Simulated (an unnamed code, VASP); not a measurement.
Two plane-wave programs on Cr

```xyz
2
Lattice="0.0000 2.5717 2.5717 2.5717 0.0000 2.5717 2.5717 2.5717 0.0000" Properties=species:S:1:pos:R:3 pbc="T T T"
Cr    0.6429    0.6429    0.6429
Cr    4.5005    4.5005    4.5005
```

Alike in both runs: task single point; functional PBEsol; k mesh 12 × 12 × 12; occupations fermi-dirac, width 0.1 eV; no spin polarisation.

```csv
,VASP,unnamed code
version,VASP 6.6.1,unnamed code
potentials or method,"VASP PAW PBE potentials, release 64 (Cr_pv)","plane waves (420 eV) with PAW, scalar-relativistic"
plane-wave cutoff (eV),500,420
valence electrons in the cell,24,28
```

|  | VASP | unnamed code | unnamed code less VASP |
| --- | --- | --- | --- |
| pressure (GPa) | -7.5 | -7.5 | -0.02 |

VASP's potentials were made for PBE, not for PBEsol, and the unnamed code warns of the same on its side. With one functional, cell and mesh, what is left measures potentials, basis and numerics. VASP's potentials hold 24 valence electrons a cell and the unnamed code's 28, so a difference there can come from the potentials and not from the codes.

How long it took:

- unnamed code: 0.82 s of wall time on 2 threads of an AMD EPYC 9R45 (Zen 5).

Each run was timed once on a shared host, so it is rough. A time includes anything else that the run computed. The unnamed code was a development build.
